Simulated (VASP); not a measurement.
# InSb (I-4m2) in VASP: relaxation of the atoms with PBEsol

Aim: the relaxation of the atoms of InSb with PBEsol.

Everything below comes from runs of VASP 6.6.1. Logs are shortened: lines on timing, memory, paths and dates and some standing lists are left out, and cuts for length are marked.

## 1. The cell of the first run

Symmetry: I-4m2, No. 119, tetragonal system. Conventional cell: a = 4.366 Å, b = 4.366 Å, c = 6.815 Å, α = 90.00°, β = 90.00°, γ = 90.00°. In (site symmetry -4m2) has 4 Sb at 2.77 Å within 3.6 Å. Sb (site symmetry -4m2) has 4 In at 2.77 Å within 3.6 Å.

## 2. Relaxation of the atoms, PBEsol (strained cell)

Contents of INCAR:

```
SYSTEM = InSb
PREC = Accurate ; ENCUT = 450
EDIFF = 1E-7 ; ISMEAR = 0
SIGMA = 0.1 ; LREAL = .False.
LASPH = .True. ; NELM = 120
ALGO = Normal ; ISIF = 2
LWAVE = .False. ; LCHARG = .False.
GGA = PS ; IBRION = 2
NSW = 60 ; EDIFFG = -0.002
GGA_COMPAT = .False. ; NELMIN = 4
```

Contents of KPOINTS:

```
Automatic mesh
0
Gamma
  10 10 10
  0 0 0
```

Contents of POSCAR:

```
InSb
1.0
    0.0000000000      3.0872058985      3.4077059910
    3.0872058985      0.0000000000      3.4077059910
    3.0872058985      3.0872058985      0.0000000000
In Sb
1 1
Direct
    0.0000000000      0.0000000000      0.0000000000
    0.2500000000      0.2500000000      0.2500000000
```

Potentials or basis: VASP PAW PBE potentials, release 64 (In_d, Sb).

Launch:

```bash
> cat potpaw_PBE.64/In_d/POTCAR potpaw_PBE.64/Sb/POTCAR > POTCAR
> mpirun -np 1 vasp_std > vasp.out
```

OUTCAR:

```text
SYSTEM = InSb
   PREC = Accurate
   ENCUT = 450
   EDIFF = 1E-7
   ISMEAR = 0
   LREAL = .False.
   LASPH = .True.
   NELM = 120
   ISIF = 2
   GGA = PS
   IBRION = 2
   NSW = 60
   EDIFFG = -0.002
   NELMIN = 4

 ion  position               nearest neighbor table
   1  0.000  0.000  0.000-   2 2.77   2 2.77   2 2.77   2 2.77
   2  0.250  0.250  0.250-   1 2.77   1 2.77   1 2.77   1 2.77

  LATTYP: Found a body centered tetragonal cell.
 ALAT       =     4.3659684515
 C/A-ratio  =     1.5610309735

  Lattice vectors:

 A1 = (  -3.0872058985,   0.0000000000,   3.4077059910)
 A2 = (   3.0872058985,   0.0000000000,   3.4077059910)
 A3 = (   0.0000000000,   3.0872058985,  -3.4077059910)

Analysis of symmetry for initial positions (statically):
=====================================================================
 Subroutine PRICEL returns:
 Original cell was already a primitive cell.

 Routine SETGRP: Setting up the symmetry group for a
 body centered tetragonal supercell.

 Subroutine GETGRP returns: Found  8 space group operations
 (whereof  8 operations were pure point group operations)
 out of a pool of 16 trial point group operations.

The static configuration has the point symmetry D_2d.

Analysis of symmetry for dynamics (positions and initial velocities):
=====================================================================
 Subroutine PRICEL returns:
 Original cell was already a primitive cell.

 Routine SETGRP: Setting up the symmetry group for a
 body centered tetragonal supercell.

 Subroutine GETGRP returns: Found  8 space group operations
 (whereof  8 operations were pure point group operations)
 out of a pool of 16 trial point group operations.

The dynamic configuration has the point symmetry D_2d.

 Subroutine INISYM returns: Found  8 space group operations
 (whereof  8 operations are pure point group operations),
 and found     1 'primitive' translations

----------------------------------------------------------------------------------------

                                     Primitive cell

  volume of cell :      64.9566

  direct lattice vectors                    reciprocal lattice vectors
     0.000000000  3.087205899  3.407705991    -0.161958747  0.161958747  0.146726273
[... 88 lines left out ...]
   EDIFFG = -.2E-02   stopping-criterion for IOM
   NSW    =     60    number of steps for IOM
   IBRION =      2    ionic relax: 0-MD 1-quasi-New 2-CG
   NFREE  =      1    steps in history (QN), initial steepest desc. (CG)
   ISIF   =      2    stress and relaxation
   ISYM   =      2    0-nonsym 1-usesym 2-fastsym
   POTIM  = 0.5000    time-step for ionic-motion
   TEBEG  =    0.0;   TEEND  =   0.0 temperature during run
   PSTRESS=    0.0 pullay stress
   NELECT =      18.0000    total number of electrons
   NUPDOWN=      -1.0000    fix difference up-down
   EMIN   =  10.00;   EMAX   =-10.00  energy-range for DOS
   EFERMI =   0.00;   METHOD = LEGACY
   ISMEAR =     0;   SIGMA  =   0.10  broadening in eV -4-tet -1-fermi 0-gaus
   EFERMI_NEDOS =   21; number of points for ismear=-14 and -15
   IALGO  =     38    algorithm
   IMIX   =      4    mixing-type and parameters
     AMIX     =   0.40;   BMIX     =  1.00
     AMIX_MAG =   1.60;   BMIX_MAG =  1.00
  volume/ion in A,a.u.               =      32.48       219.17
  Fermi-wavevector in a.u.,A,eV,Ry     =   1.067312  2.016926 15.499132  1.139154
  Thomas-Fermi vector in A             =   2.202924
   LORBIT       =      0    0 simple, 1 ext, 2 COOP (PROOUT), +10 PAW based schemes
   GGA     = PS    functional components
   LHFCALC =     F    Hartree Fock is set to
   AEXX    =    0.0000 exact exchange contribution
   IVDW    =     0    specifies the selected vdW correction
   LEPSILON=     F    determine dielectric tensor
   LRPA    =     F    only Hartree local field effects (RPA)
 conjugate gradient relaxation of ions
 non-spin polarized calculation
 Gauss-broadening in eV      SIGMA  =   0.10
  energy-cutoff  :      450.00
  volume of cell :       64.96
 maximum number of plane-waves:      1428
   NGX = 15   NGY = 15   NGZ = 15

 number of electron      17.9999997 magnetization

 Free energy of the ion-electron system (eV)
  ---------------------------------------------------
  ext. energy  EPLUGINS =         0.00000000
  ---------------------------------------------------
  free energy    TOTEN  =        -7.61739839 eV

  energy without entropy =       -7.61720372  energy(sigma->0) =       -7.61730106

 E-fermi :   5.6719     XC(G=0):  -9.0742

 val. band max:        5.6499839165   @ k =   0.0000   0.0000   0.0000
 cond. band min:       5.8810555633   @ k =   0.5000   0.0000   0.0000
 fundamental gap:      0.2310716468
 Fermi energy:         5.6719432905

 k-point     1 :       0.0000    0.0000    0.0000
  band No.  band energies     occupation
      1      -9.2045      2.00000
      2      -9.1840      2.00000
      3      -9.1840      2.00000
      4      -9.0968      2.00000
      5      -9.0923      2.00000
      6      -5.5720      2.00000
      7       5.0531      2.00000
      8       5.3930      1.99992
      9       5.6500      1.24386
     10       5.6500      1.24386
     11       8.3586      0.00000
     12       8.3586      0.00000
     13       8.5769      0.00000
[... 354 lines left out ...]
  band No.  band energies     occupation
      1      -9.2659      2.00000
      2      -9.1496      2.00000
      3      -9.1471      2.00000
      4      -9.0998      2.00000
      5      -9.0931      2.00000
      6      -4.2316      2.00000
      7       0.0490      2.00000
      8       3.3710      2.00000
      9       3.7680      2.00000
     10       7.3359      0.00000
     11       8.0232      0.00000
     12      11.2423      0.00000
     13      12.0480      0.00000

 [... further k-points ...]
[... 5 lines left out ...]
  --------------------------------------------------------------------------------------
  -------------------------------------------------------------------------------------
  Total        1.6983961      1.6983961      0.3817280      0.0000000      0.0000000      0.0000000
  in kB       41.8915349     41.8915349      9.4154554      0.0000000      0.0000000      0.0000000
  external PRESSURE =      31.0661751 kB  Pullay stress =       0.0000000 kB

 VOLUME and BASIS-vectors are now :
 -----------------------------------------------------------------------------
  energy-cutoff  :      450.00
  volume of cell :       64.96
      direct lattice vectors                 reciprocal lattice vectors
     0.000000000  3.087205899  3.407705991    -0.161958747  0.161958747  0.146726273
     3.087205899  0.000000000  3.407705991     0.161958747 -0.161958747  0.146726273
     3.087205899  3.087205899  0.000000000     0.161958747  0.161958747 -0.146726273

 POSITION                                       TOTAL-FORCE (eV/Angst)
 -----------------------------------------------------------------------------------
      0.00000      0.00000      0.00000         0.000000      0.000000      0.000000
      1.54360      1.54360      1.70385        -0.000000     -0.000000     -0.000000
 -----------------------------------------------------------------------------------
    total drift:                               -0.000003     -0.000003     -0.000006

  FREE ENERGIE OF THE ION-ELECTRON SYSTEM (eV)
  ---------------------------------------------------
  free  energy   TOTEN  =        -7.6173983901 eV

  energy  without entropy=       -7.6172037210  energy(sigma->0) =       -7.61730106

 reached required accuracy - stopping structural energy minimisation
```

CONTCAR:

```text
InSb
   1.00000000000000
     0.0000000000000000    3.0872058985000002    3.4077059909999998
     3.0872058985000002    0.0000000000000000    3.4077059909999998
     3.0872058985000002    3.0872058985000002    0.0000000000000000
  In              Sb
     1     1
Direct
     0.0000000000000000    0.0000000000000000    0.0000000000000000
     0.2500000000000000    0.2500000000000000    0.2500000000000000

  0.00000000E+00  0.00000000E+00  0.00000000E+00
  0.00000000E+00  0.00000000E+00  0.00000000E+00
```

It took 99 s on 1 thread of Intel Xeon 8259CL, shared host; peak memory 0.23 GiB.

What came out:

```yaml
Free_energy: -7.6174 eV
Pressure_after_relaxing: 3.1 GPa
Band_gap_on_the_k_mesh: zero (filled and empty bands touch)
```

Final structure:
```
In Sb
1.0
     0.00000    3.08721    3.40771
     3.08721    0.00000    3.40771
     3.08721    3.08721    0.00000
In Sb
1 1
Direct
  0.00000 0.00000 0.00000
  0.25000 0.25000 0.25000
```

Levels at points of the mesh, in eV from the Fermi level:
| k point | band 7 | band 8 | band 9 | band 10 | band 11 | band 12 |
| --- | --- | --- | --- | --- | --- | --- |
| (0.00, 0.00, 0.00) | -0.62 | -0.28 | -0.02 | -0.02 | 2.69 | 2.69 |
| (0.50, 0.00, 0.00) | -6.08 | -1.65 | -0.92 | 0.21 | 3.46 | 3.85 |
| (0.50, 0.50, 0.00) | -6.66 | -2.26 | -2.26 | 1.35 | 1.53 | 8.11 |
| (0.50, 0.00, 0.50) | -6.18 | -2.83 | -2.76 | 0.78 | 0.80 | 7.61 |

Caveat: the cell differs from its parent crystal (strained cell); semilocal functionals underestimate gaps, and a narrow one can read as zero; the PAW data sets were made with another functional, which shifts forces and pressure a little; spin-orbit coupling is left out, which moves the levels of the heavy elements.

The gap in the log of VASP goes by the Fermi energy; the results here count the filled bands.